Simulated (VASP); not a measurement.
# Cu2N (Fm-3m) in VASP: single point with r2SCAN

Aim: the single point of Cu2N with r2SCAN.

Everything below comes from runs of VASP 6.6.1. Logs are shortened: lines on timing, memory, paths and dates and some standing lists are left out, and cuts for length are marked.

## Step 1: The cell of the first run

It takes space group Fm-3m (No. 225, cubic). Conventional cell: a = 4.913 Å, b = 4.913 Å, c = 4.913 Å, α = 90.00°, β = 90.00°, γ = 90.00°. N (site symmetry m-3m) has 8 Cu at 2.13 Å within 2.8 Å. Within 2.8 Å of Cu (site symmetry -43m) lie 4 N at 2.13 Å and 6 Cu at 2.46 Å.

## Step 2: Single point, r2SCAN

File POSCAR:

```
Cu2N
1.0
    0.0000000000      2.4564652200      2.4564652200
    2.4564652200      0.0000000000      2.4564652200
    2.4564652200      2.4564652200      0.0000000000
N Cu
1 2
Direct
    0.0000000000      0.0000000000      0.0000000000
    0.2500000000      0.2500000000      0.2500000000
    0.7500000000      0.7500000000      0.7500000000
```

File INCAR.step1:

```
PREC = Accurate ; ENCUT = 660
ISMEAR = -1 ; SIGMA = 0.1
LREAL = F ; LASPH = T
NELM = 120 ; NBANDS = 20
GGA = PE ; ALGO = Normal
EDIFF = 1E-5 ; LWAVE = T
LCHARG = F ; GGA_COMPAT = F
```

File INCAR.step2:

```
PREC = Accurate ; ENCUT = 660
EDIFF = 1E-6 ; ISMEAR = -1
SIGMA = 0.1 ; LREAL = F
LASPH = T ; NELM = 120
ALGO = Normal ; ISIF = 2
LWAVE = F ; LCHARG = F
METAGGA = R2SCAN ; LMIXTAU = T
NBANDS = 20 ; ISTART = 1
GGA_COMPAT = F
```

File KPOINTS:

```
regular mesh
0
Gamma
  12 12 12
```

Potentials or basis: VASP PAW PBE potentials, release 64 (N, Cu).

Command:

```bash
cat potpaw_PBE.64/N/POTCAR potpaw_PBE.64/Cu/POTCAR > POTCAR
cp INCAR.step1 INCAR
mpirun -np 1 vasp_std > vasp.out
cp INCAR.step2 INCAR
mpirun -np 1 vasp_std > vasp.out
```

OUTCAR:

```text
PREC = Accurate
   ENCUT = 660
   EDIFF = 1E-6
   ISMEAR = -1
   LREAL = F
   LASPH = T
   NELM = 120
   ISIF = 2
   METAGGA = R2SCAN
   ISTART = 1

 ion  position               nearest neighbor table
   1  0.000  0.000  0.000-   3 2.13   3 2.13   3 2.13   2 2.13   3 2.13   2 2.13   2 2.13   2 2.13

   2  0.250  0.250  0.250-   1 2.13   1 2.13   1 2.13   1 2.13   3 2.46   3 2.46   3 2.46   3 2.46
                             3 2.46   3 2.46
   3  0.750  0.750  0.750-   1 2.13   1 2.13   1 2.13   1 2.13   2 2.46   2 2.46   2 2.46   2 2.46
                             2 2.46   2 2.46

  LATTYP: Found a face centered cubic cell.
 ALAT       =     4.9129304400

  Lattice vectors:

 A1 = (   0.0000000000,   2.4564652200,   2.4564652200)
 A2 = (   2.4564652200,   0.0000000000,   2.4564652200)
 A3 = (   2.4564652200,   2.4564652200,   0.0000000000)

Analysis of symmetry for initial positions (statically):
=====================================================================
 Subroutine PRICEL returns:
 Original cell was already a primitive cell.

 Routine SETGRP: Setting up the symmetry group for a
 face centered cubic supercell.

 Subroutine GETGRP returns: Found 48 space group operations
 (whereof 48 operations were pure point group operations)
 out of a pool of 48 trial point group operations.

The static configuration has the point symmetry O_h .

Analysis of symmetry for dynamics (positions and initial velocities):
=====================================================================
 Subroutine PRICEL returns:
 Original cell was already a primitive cell.

 Routine SETGRP: Setting up the symmetry group for a
 face centered cubic supercell.

 Subroutine GETGRP returns: Found 48 space group operations
 (whereof 48 operations were pure point group operations)
 out of a pool of 48 trial point group operations.

The dynamic configuration has the point symmetry O_h .

 Subroutine INISYM returns: Found 48 space group operations
 (whereof 48 operations are pure point group operations),
 and found     1 'primitive' translations

----------------------------------------------------------------------------------------

                                     Primitive cell

  volume of cell :      29.6457

  direct lattice vectors                    reciprocal lattice vectors
     0.000000000  2.456465220  2.456465220    -0.203544506  0.203544506  0.203544506
     2.456465220  0.000000000  2.456465220     0.203544506 -0.203544506  0.203544506
     2.456465220  2.456465220  0.000000000     0.203544506  0.203544506 -0.203544506

  length of vectors
     3.473966430  3.473966430  3.473966430     0.352549426  0.352549426  0.352549426

  position of ions in fractional coordinates (direct lattice)
     0.000000000  0.000000000  0.000000000
     0.250000000  0.250000000  0.250000000
     0.750000000  0.750000000  0.750000000

  ion indices of the primitive-cell ions
   primitive index   ion index
                 1           1
                 2           2
                 3           3

----------------------------------------------------------------------------------------

 KPOINTS: regular mesh

Automatic generation of k-mesh.
 Grid dimensions read from file:
 generate k-points for:   12   12   12

 Generating k-lattice:

  Cartesian coordinates                     Fractional coordinates (reciprocal lattice)
    -0.016962042  0.016962042  0.016962042     0.083333333  0.000000000  0.000000000
     0.016962042 -0.016962042  0.016962042     0.000000000  0.083333333  0.000000000
     0.016962042  0.016962042 -0.016962042     0.000000000  0.000000000  0.083333333

  Length of vectors
     0.029379119  0.029379119  0.029379119

  Shift w.r.t. Gamma in fractional coordinates (k-lattice)
     0.000000000  0.000000000  0.000000000

 Subroutine IBZKPT returns following result:
 ===========================================

 Found     72 irreducible k-points:

 Following reciprocal coordinates:
            Coordinates               Weight
  0.000000  0.000000  0.000000      1.000000
  0.083333  0.000000  0.000000      8.000000
  0.166667  0.000000  0.000000      8.000000
  0.250000  0.000000  0.000000      8.000000
  0.333333  0.000000  0.000000      8.000000
  0.416667  0.000000  0.000000      8.000000
[... 16 lines left out ...]
  0.500000  0.166667  0.000000     24.000000
 -0.416667  0.166667  0.000000     24.000000
 [... further k-points ...]
   k-points           NKPTS =     72   k-points in BZ     NKDIM =     72   number of bands    NBANDS=     20
   number of dos      NEDOS =    301   number of ions     NIONS =      3
   total plane-waves  NPLWV =  27000
   dimension x,y,z NGX =    30 NGY =   30 NGZ =   30
   dimension x,y,z NGXF=    60 NGYF=   60 NGZF=   60
   ions per type =               1   2
   NGX,Y,Z   is equivalent  to a cutoff of  14.36, 14.36, 14.36 a.u.
   NGXF,Y,Z  is equivalent  to a cutoff of  28.71, 28.71, 28.71 a.u.
 SYSTEM =  unknown system
   PREC   = accura    normal or accurate (medium, high low for compatibility)
   ISTART =      1    job   : 0-new  1-cont  2-samecut
   ICHARG =      0    charge: 1-file 2-atom 10-const
   ISPIN  =      1    spin polarized calculation?
   LNONCOLLINEAR =      F non collinear calculations
   LSORBIT =      F    spin-orbit coupling
   LASPH  =      T    aspherical Exc in radial PAW
   ENCUT  =  660.0 eV  48.51 Ry    6.96 a.u.   7.28  7.28  7.28*2*pi/ulx,y,z
   NELM   =    120;   NELMIN=  2; NELMDL=  0     # of ELM steps
   EDIFF  = 0.1E-05   stopping-criterion for ELM
   LREAL  =      F    real-space projection
[... 7 lines left out ...]
   TEBEG  =    0.0;   TEEND  =   0.0 temperature during run
   PSTRESS=    0.0 pullay stress
   NELECT =      27.0000    total number of electrons
   NUPDOWN=      -1.0000    fix difference up-down
   EMIN   =  10.00;   EMAX   =-10.00  energy-range for DOS
   EFERMI =   0.00;   METHOD = LEGACY
   ISMEAR =    -1;   SIGMA  =   0.10  broadening in eV -4-tet -1-fermi 0-gaus
   EFERMI_NEDOS =   21; number of points for ismear=-14 and -15
   IALGO  =     38    algorithm
   IMIX   =      4    mixing-type and parameters
     AMIX     =   0.40;   BMIX     =  1.00
     AMIX_MAG =   1.60;   BMIX_MAG =  1.00
  volume/ion in A,a.u.               =       9.88        66.69
  Fermi-wavevector in a.u.,A,eV,Ry     =   1.586873  2.998755 34.261722  2.518165
  Thomas-Fermi vector in A             =   2.686117
   LORBIT       =      0    0 simple, 1 ext, 2 COOP (PROOUT), +10 PAW based schemes
   METAGGA = R2SCAN    functional components
   LHFCALC =     F    Hartree Fock is set to
   AEXX    =    0.0000 exact exchange contribution
   IVDW    =     0    specifies the selected vdW correction
   LEPSILON=     F    determine dielectric tensor
   LRPA    =     F    only Hartree local field effects (RPA)
 non-spin polarized calculation
  energy-cutoff  :      660.00
  volume of cell :       29.65
 maximum number of plane-waves:      1159
 NGX is ok and might be reduce to    30

 number of electron      26.9999999 magnetization

 Free energy of the ion-electron system (eV)
  ---------------------------------------------------
  ext. energy  EPLUGINS =         0.00000000
  ---------------------------------------------------
  free energy    TOTEN  =       -28.63122295 eV

  energy without entropy =      -28.56533806  energy(sigma->0) =      -28.59828051

 E-fermi :   7.7696     XC(G=0): -13.5475

 val. band max:        7.7670295869   @ k =   0.2500   0.1667   0.0000
 cond. band min:       7.7756368160   @ k =  -0.4167   0.1667   0.0833
 fundamental gap:      0.0086072291
 Fermi energy:         7.7696455673

 k-point     1 :       0.0000    0.0000    0.0000
  band No.  band energies     occupation
      1      -9.4435      2.00000
      2       1.5561      2.00000
      3       1.5561      2.00000
      4       1.5561      2.00000
      5       3.4547      2.00000
      6       3.4547      2.00000
[... 12 lines left out ...]
     19      23.2507      0.00000
     20      23.2507      0.00000

 k-point     2 :       0.0833    0.0000    0.0000
  band No.  band energies     occupation
      1      -9.3829      2.00000
      2       1.4279      2.00000
      3       1.5896      2.00000
      4       1.5896      2.00000
      5       3.4913      2.00000
      6       3.4913      2.00000
[... 12 lines left out ...]
     19      22.7847      0.00000
     20      22.7848      0.00000

 k-point     3 :       0.1667    0.0000    0.0000
  band No.  band energies     occupation
      1      -9.2125      2.00000
      2       1.1167      2.00000
      3       1.6840      2.00000
      4       1.6840      2.00000
      5       3.6013      2.00000
      6       3.6013      2.00000
[... 12 lines left out ...]
     19      22.1297      0.00000
     20      22.1378      0.00000

 k-point     4 :       0.2500    0.0000    0.0000
  band No.  band energies     occupation
      1      -8.9669      2.00000
      2       0.7544      2.00000
      3       1.8210      2.00000
      4       1.8210      2.00000
      5       3.7842      2.00000
      6       3.7842      2.00000
[... 12 lines left out ...]
     19      21.8518      0.00000
     20      21.9291      0.00000

 k-point     5 :       0.3333    0.0000    0.0000
  band No.  band energies     occupation
      1      -8.7042      2.00000
      2       0.4368      2.00000
      3       1.9705      2.00000
      4       1.9705      2.00000
      5       4.0325      2.00000
      6       4.0325      2.00000
[... 12 lines left out ...]
     19      21.5523      0.00000
     20      22.3960      0.00000
[... 353 lines left out ...]
      6       3.9587      2.00000
[... 12 lines left out ...]
     19      19.2231      0.00000
     20      24.3807      0.00000

 k-point    22 :       0.4167    0.1667    0.0000
  band No.  band energies     occupation
      1      -8.4992      2.00000
      2       0.3822      2.00000
      3       1.9266      2.00000
      4       2.2035      2.00000
      5       3.9857      2.00000
      6       4.0961      2.00000
[... 12 lines left out ...]
     19      20.0969      0.00000
     20      24.1104      0.00000

 k-point    23 :       0.5000    0.1667    0.0000
  band No.  band energies     occupation
      1      -8.3535      2.00000
      2       0.3835      2.00000
      3       1.8483      2.00000
      4       2.2555      2.00000
      5       4.1536      2.00000
      6       4.2388      2.00000
[... 12 lines left out ...]
     19      20.9665      0.00000
     20      24.0603      0.00000

 k-point    24 :      -0.4167    0.1667    0.0000
  band No.  band energies     occupation
      1      -8.3335      2.00000
      2       0.4367      2.00000
      3       1.7932      2.00000
      4       2.2145      2.00000
      5       4.1200      2.00000
      6       4.4976      2.00000
[... 12 lines left out ...]
     19      21.8453      0.00000
     20      23.2970      0.00000

 [... further k-points ...]

------------------------ aborting loop because EDIFF is reached ----------------------------------------

  FORCE on cell =-STRESS in cart. coord.  units (eV):
  Direction    XX          YY          ZZ          XY          YZ          ZX
  --------------------------------------------------------------------------------------
  -------------------------------------------------------------------------------------
  Total        1.5477388      1.5477388      1.5477388      0.0000000      0.0000000      0.0000000
  in kB       83.6462375     83.6462375     83.6462375      0.0000000      0.0000000      0.0000000
  external PRESSURE =      83.6462375 kB  Pullay stress =       0.0000000 kB

 VOLUME and BASIS-vectors are now :
 -----------------------------------------------------------------------------
  energy-cutoff  :      660.00
  volume of cell :       29.65
      direct lattice vectors                 reciprocal lattice vectors
     0.000000000  2.456465220  2.456465220    -0.203544506  0.203544506  0.203544506
     2.456465220  0.000000000  2.456465220     0.203544506 -0.203544506  0.203544506
     2.456465220  2.456465220  0.000000000     0.203544506  0.203544506 -0.203544506

 POSITION                                       TOTAL-FORCE (eV/Angst)
 -----------------------------------------------------------------------------------
      0.00000      0.00000      0.00000        -0.000000     -0.000000     -0.000000
      1.22823      1.22823      1.22823        -0.000000     -0.000000     -0.000000
      3.68470      3.68470      3.68470         0.000000      0.000000      0.000000
 -----------------------------------------------------------------------------------
    total drift:                               -0.000000      0.000000      0.000000

  FREE ENERGIE OF THE ION-ELECTRON SYSTEM (eV)
  ---------------------------------------------------
  free  energy   TOTEN  =       -28.6312229540 eV

  energy  without entropy=      -28.5653380575  energy(sigma->0) =      -28.59828051
```

Run time: 4.7 min. Hardware: 1 thread of Intel Xeon 8481C, shared host; peak memory 0.21 GiB.

What came out:

| Item | Value |
| --- | --- |
| Free energy | -28.6312 eV |
| Pressure | 8.4 GPa |
| Band gap on the k mesh | zero (an odd number of electrons rules out a gap without spin polarisation) |

Levels at points of the mesh, in eV from the Fermi level:
```tsv
k point	band 10	band 11	band 12	band 13	band 14	band 15	band 16	band 17	band 18	band 19
(0.00, 0.00, 0.00)	-1.34	-1.34	-1.08	0.77	0.77	0.77	8.26	8.26	8.26	15.48
(0.50, 0.00, 0.00)	-2.72	-2.72	-2.20	0.33	0.33	2.62	6.23	9.41	9.41	13.64
(0.50, 0.50, 0.00)	-1.94	-1.94	-1.85	-1.38	-1.02	3.28	6.94	8.24	10.92	10.92
```

Caveat: the cell stands under pressure; the PAW data sets were made with another functional, which shifts forces and pressure a little. With open d or f shells a metallic result of r2SCAN can be an artefact of self-interaction; +U or a hybrid may open a gap.
